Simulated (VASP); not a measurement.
# Ga7CuAs8 (F-43m) in VASP: single point with PBEsol+U

Aim: the single point of Ga7CuAs8 with PBEsol+U.

Everything below comes from runs of VASP 6.6.1. Logs are shortened: lines on timing, memory, paths and dates and some standing lists are left out, and cuts for length are marked.

## Step 1: The cell of the first run

The structure is cubic, space group F-43m (No. 216). Conventional cell: a = 11.307 Å, b = 11.307 Å, c = 11.307 Å, α = 90.00°, β = 90.00°, γ = 90.00°. Cu (site symmetry -43m) has 4 As at 2.36 Å within 3.1 Å. Ga (site symmetry 2mm) has 4 As at 2.46 to 2.47 Å within 3.2 Å. Ga (site symmetry -43m) has 4 As at 2.46 Å within 3.2 Å. Within 3.1 Å of As (site symmetry 3m) lie 1 Cu at 2.36 Å and 3 Ga at 2.46 Å. Within 3.2 Å of As (site symmetry 3m) lie 4 Ga at 2.46 to 2.47 Å.

## Step 2: Single point, PBEsol+U, collinear spin

INCAR

```
SYSTEM = Ga7CuAs8
PREC = Accurate ; ENCUT = 520
EDIFF = 1E-7 ; ISMEAR = 0
SIGMA = 0.05 ; LREAL = Auto
LASPH = .TRUE. ; NELM = 150
ALGO = Normal ; ISIF = 2
LWAVE = .FALSE. ; LCHARG = .TRUE.
ISPIN = 2 ; MAGMOM = 0.5 0 0 0 0 0 0 0 0 0 0 0 0 0 0 0
LORBIT = 11 ; NUPDOWN = 0.5
LMAXMIX = 4 ; LDAU = .TRUE.
LDAUTYPE = 2 ; LDAUL = 2 -1 -1
LDAUU = 5 0 0 ; LDAUJ = 0 0 0
LDAUPRINT = 1 ; GGA = PS
LELF = .TRUE. ; LVHAR = .TRUE.
NBANDS = 89
```

KPOINTS

```
Automatic mesh
0
G
  3 3 3
  0 0 0
```

POSCAR

```
Ga7CuAs8
1.0
    0.0000000000      5.6537000000      5.6537000000
    5.6537000000      0.0000000000      5.6537000000
    5.6537000000      5.6537000000      0.0000000000
Cu Ga As
1 7 8
Direct
    1.0000000000      0.0000000000      1.0000000000
    0.0032178902      0.0032178902      0.4967821098
    0.0032178902      0.4967821098      0.0032178902
    0.0032178902      0.4967821098      0.4967821098
    0.4967821098      0.0032178902      0.0032178902
    0.4967821098      0.0032178902      0.4967821098
    0.4967821098      0.4967821098      0.0032178902
    0.5000000000      0.5000000000      0.5000000000
    0.1207161911      0.1207161911      0.1207161911
    0.1207161911      0.1207161911      0.6378514266
    0.1207161911      0.6378514266      0.1207161911
    0.1238712265      0.6253762578      0.6253762578
    0.6378514266      0.1207161911      0.1207161911
    0.6253762578      0.1238712265      0.6253762578
    0.6253762578      0.6253762578      0.1238712265
    0.6253762578      0.6253762578      0.6253762578
```

Potentials or basis: VASP PAW PBE potentials, release 64 (Cu, Ga_d, As).

The run is started by

```sh
cat potpaw_PBE.64/Cu/POTCAR potpaw_PBE.64/Ga_d/POTCAR potpaw_PBE.64/As/POTCAR > POTCAR
mpirun -np 1 vasp_std > vasp.out
```

OUTCAR:

```text
SYSTEM = Ga7CuAs8
   PREC = Accurate
   ENCUT = 520
   EDIFF = 1E-7
   ISMEAR = 0
   LREAL = Auto
   LASPH = .TRUE.
   NELM = 150
   ISIF = 2
   ISPIN = 2
   LORBIT = 11
   NUPDOWN = 0.5
   GGA = PS

 ion  position               nearest neighbor table
   1  0.000  0.000  0.000-   9 2.36  10 2.36  11 2.36  13 2.36
   2  0.003  0.003  0.497-  10 2.46   9 2.46  12 2.47  14 2.47
   3  0.003  0.497  0.003-  11 2.46   9 2.46  12 2.47  15 2.47
   4  0.003  0.497  0.497-  10 2.46  11 2.46  12 2.47  16 2.47
   5  0.497  0.003  0.003-  13 2.46   9 2.46  14 2.47  15 2.47
   6  0.497  0.003  0.497-  10 2.46  13 2.46  14 2.47  16 2.47
[... 8 lines left out ...]
  15  0.625  0.625  0.124-   8 2.46   7 2.47   3 2.47   5 2.47
  16  0.625  0.625  0.625-   8 2.46   6 2.47   7 2.47   4 2.47

  LATTYP: Found a face centered cubic cell.
 ALAT       =    11.3074000000

  Lattice vectors:

 A1 = (   0.0000000000,   5.6537000000,   5.6537000000)
 A2 = (   5.6537000000,   0.0000000000,   5.6537000000)
 A3 = (   5.6537000000,   5.6537000000,   0.0000000000)

Analysis of symmetry for initial positions (statically):
=====================================================================
 Subroutine PRICEL returns:
 Original cell was already a primitive cell.

 Routine SETGRP: Setting up the symmetry group for a
 face centered cubic supercell.

 Subroutine GETGRP returns: Found 24 space group operations
 (whereof 24 operations were pure point group operations)
 out of a pool of 48 trial point group operations.

The static configuration has the point symmetry T_d .

Analysis of symmetry for dynamics (positions and initial velocities):
=====================================================================
 Subroutine PRICEL returns:
 Original cell was already a primitive cell.

 Routine SETGRP: Setting up the symmetry group for a
 face centered cubic supercell.

 Subroutine GETGRP returns: Found 24 space group operations
 (whereof 24 operations were pure point group operations)
 out of a pool of 48 trial point group operations.

The dynamic configuration has the point symmetry T_d .

Analysis of structural, dynamic, and magnetic symmetry:
=====================================================================
 Subroutine PRICEL returns:
 Original cell was already a primitive cell.

 Routine SETGRP: Setting up the symmetry group for a
 face centered cubic supercell.

 Subroutine GETGRP returns: Found 24 space group operations
 (whereof 24 operations were pure point group operations)
 out of a pool of 48 trial point group operations.

The overall configuration has the point symmetry T_d .

 Subroutine INISYM returns: Found 24 space group operations
 (whereof 24 operations are pure point group operations),
 and found     1 'primitive' translations

----------------------------------------------------------------------------------------

                                     Primitive cell

  volume of cell :     361.4334

  direct lattice vectors                    reciprocal lattice vectors
     0.000000000  5.653700000  5.653700000    -0.088437660  0.088437660  0.088437660
     5.653700000  0.000000000  5.653700000     0.088437660 -0.088437660  0.088437660
     5.653700000  5.653700000  0.000000000     0.088437660  0.088437660 -0.088437660

  length of vectors
     7.995539218  7.995539218  7.995539218     0.153178521  0.153178521  0.153178521

  position of ions in fractional coordinates (direct lattice)
     0.000000000  0.000000000  0.000000000
     0.003217890  0.003217890  0.496782110
     0.003217890  0.496782110  0.003217890
     0.003217890  0.496782110  0.496782110
     0.496782110  0.003217890  0.003217890
     0.496782110  0.003217890  0.496782110
[... 8 lines left out ...]
     0.625376258  0.625376258  0.123871227
     0.625376258  0.625376258  0.625376258

  ion indices of the primitive-cell ions
   primitive index   ion index
                 1           1
                 2           2
                 3           3
                 4           4
                 5           5
                 6           6
[... 8 lines left out ...]
                15          15
                16          16

[... 55 lines left out ...]
   NFREE  =      0    steps in history (QN), initial steepest desc. (CG)
   ISIF   =      2    stress and relaxation
   ISYM   =      2    0-nonsym 1-usesym 2-fastsym
   POTIM  = 0.5000    time-step for ionic-motion
   TEBEG  =    0.0;   TEEND  =   0.0 temperature during run
   PSTRESS=    0.0 pullay stress
   NELECT =     142.0000    total number of electrons
   NUPDOWN=       0.5000    fix difference up-down
   EMIN   =  10.00;   EMAX   =-10.00  energy-range for DOS
   EFERMI =   0.00;   METHOD = LEGACY
   ISMEAR =     0;   SIGMA  =   0.05  broadening in eV -4-tet -1-fermi 0-gaus
   EFERMI_NEDOS =   21; number of points for ismear=-14 and -15
   IALGO  =     38    algorithm
   IMIX   =      4    mixing-type and parameters
     AMIX     =   0.40;   BMIX     =  1.00
     AMIX_MAG =   1.60;   BMIX_MAG =  1.00
  volume/ion in A,a.u.               =      22.59       152.44
  Fermi-wavevector in a.u.,A,eV,Ry     =   1.199025  2.265828 19.560560  1.437661
  Thomas-Fermi vector in A             =   2.334898
   LORBIT       =     11    0 simple, 1 ext, 2 COOP (PROOUT), +10 PAW based schemes
 LDA+U is selected, type is set to LDAUTYPE =  2
   angular momentum for each species LDAUL =     2   -1   -1
   U (eV)           for each species LDAUU =   5.0  0.0  0.0
   J (eV)           for each species LDAUJ =   0.0  0.0  0.0
   GGA     = PS    functional components
   LHFCALC =     F    Hartree Fock is set to
   AEXX    =    0.0000 exact exchange contribution
   IVDW    =     0    specifies the selected vdW correction
   LEPSILON=     F    determine dielectric tensor
   LRPA    =     F    only Hartree local field effects (RPA)
 spin polarized calculation
 Gauss-broadening in eV      SIGMA  =   0.05
  energy-cutoff  :      520.00
  volume of cell :      361.43
 maximum number of plane-waves:      9735
   NGX = 29   NGY = 29   NGZ = 29

atom =   1  type =  1  l = 2

 onsite density matrix

spin component  1

  0.9338 -0.0000  0.0000 -0.0000  0.0000
 -0.0000  0.9338  0.0000 -0.0000  0.0000
  0.0000  0.0000  0.9461  0.0000  0.0000
 -0.0000 -0.0000  0.0000  0.9338 -0.0000
  0.0000  0.0000  0.0000 -0.0000  0.9461

spin component  2

  0.9199 -0.0000  0.0000 -0.0000 -0.0000
 -0.0000  0.9199  0.0000 -0.0000  0.0000
  0.0000  0.0000  0.9450  0.0000  0.0000
 -0.0000 -0.0000  0.0000  0.9199 -0.0000
 -0.0000  0.0000  0.0000 -0.0000  0.9450

 occupancies and eigenvectors

  o =  0.9199  v =  0.0000  0.0000  0.0000  0.0000  0.0000  0.0000 -0.8633  0.0000 -0.5047  0.0000      0.0000  0.0000  0.0000  0.0000  0.0000  0.0000  0.0000  0.0000  0.0000  0.0000
  o =  0.9199  v =  0.0000  0.0000  0.0000  0.0000  0.0000  0.0000 -0.5047  0.0000  0.8633  0.0000      0.0000  0.0000  0.0000  0.0000  0.0000  0.0000  0.0000  0.0000  0.0000  0.0000
  o =  0.9199  v =  0.0000  0.0000  0.0000  0.0000  0.0000  1.0000  0.0000  0.0000  0.0000  0.0000      0.0000  0.0000  0.0000  0.0000  0.0000  0.0000  0.0000  0.0000  0.0000  0.0000
  o =  0.9338  v =  1.0000  0.0000  0.0000  0.0000  0.0000  0.0000  0.0000  0.0000  0.0000  0.0000      0.0000  0.0000  0.0000  0.0000  0.0000  0.0000  0.0000  0.0000  0.0000  0.0000
  o =  0.9338  v =  0.0000 -0.2850  0.0000  0.9585  0.0000  0.0000  0.0000  0.0000  0.0000  0.0000      0.0000  0.0000  0.0000  0.0000  0.0000  0.0000  0.0000  0.0000  0.0000  0.0000
  o =  0.9338  v =  0.0000  0.9585  0.0000  0.2850 -0.0000  0.0000  0.0000  0.0000  0.0000  0.0000      0.0000  0.0000  0.0000  0.0000  0.0000  0.0000  0.0000  0.0000  0.0000  0.0000
  o =  0.9450  v =  0.0000  0.0000  0.0000  0.0000  0.0000  0.0000  0.0000  1.0000 -0.0000 -0.0007      0.0000  0.0000  0.0000  0.0000  0.0000  0.0000  0.0000  0.0000  0.0000  0.0000
  o =  0.9450  v =  0.0000  0.0000  0.0000  0.0000  0.0000  0.0000  0.0000  0.0007 -0.0000  1.0000      0.0000  0.0000  0.0000  0.0000  0.0000  0.0000  0.0000  0.0000  0.0000  0.0000
  o =  0.9461  v =  0.0000 -0.0000  1.0000 -0.0000  0.0012  0.0000  0.0000  0.0000  0.0000  0.0000      0.0000  0.0000  0.0000  0.0000  0.0000  0.0000  0.0000  0.0000  0.0000  0.0000
  o =  0.9461  v =  0.0000  0.0000 -0.0012 -0.0000  1.0000  0.0000  0.0000  0.0000  0.0000  0.0000      0.0000  0.0000  0.0000  0.0000  0.0000  0.0000  0.0000  0.0000  0.0000  0.0000

 number of electron     142.0000012 magnetization       0.5000000

 Free energy of the ion-electron system (eV)
  ---------------------------------------------------
  ext. energy  EPLUGINS =         0.00000000
  ---------------------------------------------------
  free energy    TOTEN  =       -70.42613715 eV

  energy without entropy =      -70.41853053  energy(sigma->0) =      -70.42233384

 E-fermi :   3.3186     XC(G=0):  -9.7496

 val. band max:        3.5084971686   @ k =  -0.3333   0.3333   0.0000
 cond. band min:       3.5678343740   @ k =  -0.3333   0.3333   0.0000
 fundamental gap:      0.0593372054
 Fermi energy:         3.5529704861

 spin component 1

 k-point     1 :       0.0000    0.0000    0.0000
  band No.  band energies     occupation
      1     -11.2285      1.00000
      2     -11.2285      1.00000
      3     -11.2285      1.00000
      4     -11.2120      1.00000
      5     -11.1805      1.00000
      6     -11.1805      1.00000
[... 333 lines left out ...]
     82       7.5565      0.00000
     83       7.5940      0.00000
 Fermi energy:         3.3185769892

 spin component 2

 k-point     1 :       0.0000    0.0000    0.0000
  band No.  band energies     occupation
      1     -11.2260      1.00000
      2     -11.2260      1.00000
      3     -11.2260      1.00000
      4     -11.2080      1.00000
      5     -11.1760      1.00000
      6     -11.1760      1.00000
[... 333 lines left out ...]
     82       7.5758      0.00000
     83       7.6142      0.00000
 [bands above 83 left out]

------------------------ aborting loop because EDIFF is reached ----------------------------------------

  FORCE on cell =-STRESS in cart. coord.  units (eV):
  Direction    XX          YY          ZZ          XY          YZ          ZX
  --------------------------------------------------------------------------------------
  -------------------------------------------------------------------------------------
  Total       -2.5453966     -2.5453966     -2.5453966     -0.0000000      0.0000000     -0.0000000
  in kB      -11.2833422    -11.2833422    -11.2833422     -0.0000000      0.0000000     -0.0000000
  external PRESSURE =     -11.2833422 kB  Pullay stress =       0.0000000 kB

 VOLUME and BASIS-vectors are now :
 -----------------------------------------------------------------------------
  energy-cutoff  :      520.00
  volume of cell :      361.43
      direct lattice vectors                 reciprocal lattice vectors
     0.000000000  5.653700000  5.653700000    -0.088437660  0.088437660  0.088437660
     5.653700000  0.000000000  5.653700000     0.088437660 -0.088437660  0.088437660
     5.653700000  5.653700000  0.000000000     0.088437660  0.088437660 -0.088437660

 POSITION                                       TOTAL-FORCE (eV/Angst)
 -----------------------------------------------------------------------------------
      0.00000      0.00000      0.00000        -0.000000     -0.000000     -0.000000
      2.82685      2.82685      0.03639        -0.000000      0.000000     -0.025306
      2.82685      0.03639      2.82685        -0.000000     -0.025306     -0.000000
      5.61731      2.82685      2.82685         0.025306      0.000000     -0.000000
      0.03639      2.82685      2.82685        -0.025306      0.000000     -0.000000
      2.82685      5.61731      2.82685        -0.000000      0.025306     -0.000000
[... 8 lines left out ...]
      4.23602      4.23602      7.07138        -0.012201     -0.012201      0.012201
      7.07138      7.07138      7.07138         0.012201      0.012201      0.012201
 -----------------------------------------------------------------------------------
    total drift:                                0.000011      0.000011      0.000014

  FREE ENERGIE OF THE ION-ELECTRON SYSTEM (eV)
  ---------------------------------------------------
  free  energy   TOTEN  =       -70.4261371543 eV

  energy  without entropy=      -70.4185305253  energy(sigma->0) =      -70.42233384

 total charge

# of ion       s       p       d       tot
------------------------------------------
    1        0.440   0.391   9.321  10.153
    2        0.891   0.782   9.988  11.661
    3        0.891   0.782   9.988  11.661
    4        0.891   0.782   9.988  11.661
    5        0.891   0.782   9.988  11.661
    6        0.891   0.782   9.988  11.661
[... 8 lines left out ...]
   15        1.216   1.570   0.030   2.816
   16        1.216   1.570   0.030   2.816
--------------------------------------------------
tot         16.451  18.265  79.497 114.213

 magnetization (x)

# of ion       s       p       d       tot
------------------------------------------
    1       -0.001   0.017   0.044   0.061
    2       -0.001   0.006   0.002   0.007
    3       -0.001   0.006   0.002   0.007
    4       -0.001   0.006   0.002   0.007
    5       -0.001   0.006   0.002   0.007
    6       -0.001   0.006   0.002   0.007
[... 8 lines left out ...]
   15        0.000   0.010   0.000   0.010
   16        0.000   0.010   0.000   0.010
--------------------------------------------------
tot         -0.000   0.261   0.060   0.321
```

Wall time 18 min (1 thread of Intel Xeon 8481C, shared host); peak memory 0.73 GiB.

What came out:

| Item | Value |
| --- | --- |
| Free energy | -70.4261 eV |
| Pressure | -1.1 GPa |
| Largest force | 0.063 eV/Å |
| Net moment | 0.50 μB per cell |
| Site moments | Cu +0.06; Ga +0.01, +0.00 (each value once); As +0.04, +0.01 (each value once) μB |
| Valence electrons inside the program's atomic spheres | Cu 10.15; Ga 11.66, 11.67 (each value once); As 2.79, 2.82 (each value once) |

Forces on the atoms (eV/Å):
```
Cu   0.000  0.000  0.000
Ga   0.000  0.000 -0.025
Ga   0.000 -0.025  0.000
Ga   0.025  0.000  0.000
Ga  -0.025  0.000  0.000
Ga   0.000  0.025  0.000
Ga   0.000  0.000  0.025
Ga   0.000  0.000  0.000
As  -0.036 -0.036 -0.036
As   0.036  0.036 -0.036
As   0.036 -0.036  0.036
As   0.012 -0.012 -0.012
As  -0.036  0.036  0.036
As  -0.012  0.012 -0.012
As  -0.012 -0.012  0.012
As   0.012  0.012  0.012
```

Eigenvalues of the final occupation matrices:
```tsv
site	spin	trace	eigenvalues
site 1 d	1	4.69	0.93 0.93 0.93 0.95 0.95
site 1 d	2	4.65	0.92 0.92 0.92 0.94 0.94
```

Caveat: the PAW data sets were made with another functional, which shifts forces and pressure a little; the total moment is fixed, so each spin has its own Fermi level and the state may be an excited one; a cell with one magnetic atom can't hold antiferromagnetic order, which such compounds often take; the U is typed as a test and isn't derived for this compound.
